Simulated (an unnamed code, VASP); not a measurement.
## Two plane-wave programs on HfN

File POSCAR:

```
HfN
1.0
    0.0000000000      2.2590000000      2.2590000000
    2.2590000000      0.0000000000      2.2590000000
    2.2590000000      2.2590000000      0.0000000000
Hf N
1 1
Direct
    0.0000000000      0.0000000000      0.0000000000
    0.4843491195      0.5000000000      0.5000000000
```

Contents of INCAR.step1:

```
PREC     = Accurate       # precision mode
ENCUT    = 520            # plane-wave cutoff, eV
ISMEAR   = 0              # smearing method
SIGMA    = 0.15           # smearing width, eV
LREAL    = False          # projectors in reciprocal space
LASPH    = True           # aspherical terms in the spheres
NELM     = 80             # most SCF steps
NBANDS   = 14             # bands
GGA      = PE             # functional
ALGO     = Normal         # electronic algorithm
EDIFF    = 1E-4           # SCF threshold, eV
LWAVE    = True           # write WAVECAR
LCHARG   = False          # write CHGCAR
```

The input INCAR.step2:

```
PREC     = Accurate       # precision mode
ENCUT    = 520            # plane-wave cutoff, eV
EDIFF    = 1E-6           # SCF threshold, eV
ISMEAR   = 0              # smearing method
SIGMA    = 0.15           # smearing width, eV
LREAL    = False          # projectors in reciprocal space
LASPH    = True           # aspherical terms in the spheres
NELM     = 80             # most SCF steps
ALGO     = Normal         # electronic algorithm
ISIF     = 2              # what is computed and relaxed
LWAVE    = False          # write WAVECAR
LCHARG   = False          # write CHGCAR
METAGGA  = R2SCAN         # meta-GGA
LMIXTAU  = True         
NBANDS   = 14             # bands
ISTART   = 1
```

The input KPOINTS:

```
Automatic mesh
0
Gamma
  18 18 18
```

Input for the unnamed code:

```yaml
crystal:
  lattice:
    - [0.0, 2.259, 2.259]
    - [2.259, 0.0, 2.259]
    - [2.259, 2.259, 0.0]
  atoms:
    - { symbol: Hf, position: [0.0, 0.0, 0.0] }
    - { symbol: "N", position: [0.4843491195, 0.5, 0.5] }
basis:
  ecutwfc: 500
kpoints:
  mp_grid: { grid: [18, 18, 18] }
hamiltonian:
  xc: r2scan
scf:
  occupations: { method: gaussian, width: 0.15 }
output:
  forces: true
  stress: true
  eigenvalues: true
```

Change from the starting cell: all N atoms moved +0.050 Å, as atom 2 towards its neighbour atom 2 (N) at 3.195 Å.

Alike in both runs: task single point; functional r2SCAN; k mesh 18 × 18 × 18; occupations gaussian, width 0.15 eV; no spin polarisation.

```csv
,VASP,unnamed code
version,VASP 6.6.1,unnamed code
potentials or method,"VASP PAW PBE potentials, release 64 (Hf_pv, N)","scalar-relativistic, plane waves, PAW"
plane-wave cutoff (eV),520,500
valence electrons in the cell,15,31
```

VASP gave:

```
gap on the k mesh at the Fermi level (eV)                     : none
pressure (GPa)                                                : -0.9
traceless stress, the component that is largest in VASP (GPa) : -0.32
rms of the force components (eV/Å)                            : 0.338
```

Q: Which values does the unnamed code return?

A: gap on the k mesh at the Fermi level (eV): none; pressure (GPa): 1.8; traceless stress, the component that is largest in VASP (GPa): -0.31; rms of the force components (eV/Å): 0.340.

VASP's potentials were made for PBE, not for r2SCAN. Atom by atom the forces differ by 0.002 eV/Å (rms over components). A gap of «none» marks a metal or a gap that the smearing closes. With one functional, cell and mesh, what is left measures potentials, basis and numerics. VASP's potentials hold 15 valence electrons a cell and the unnamed code's 31, so a difference there can come from the potentials and not from the codes.

Neither program's run includes spin-orbit coupling.

How long it took:

|  | unnamed code | VASP |
| --- | --- | --- |
| wall time | 128 s | not given |
| run on | 1 thread | 1 core |
| processor | Intel Xeon at 2.5 GHz (Skylake/Cascade Lake) | virtual AMD Turin |
| launch command | `dft run input.yaml --threads 1 --pin off --max-ram 2560MiB --backend cpu --events-out ev --progress --plain --runs-dir out` | `mpirun -np 1 vasp_std > vasp.out` |

Each time is that of a single run on a host shared with other jobs, which can slow it. A time includes anything else that the run computed. The unnamed code was a development build. These times show the scale of the cost.
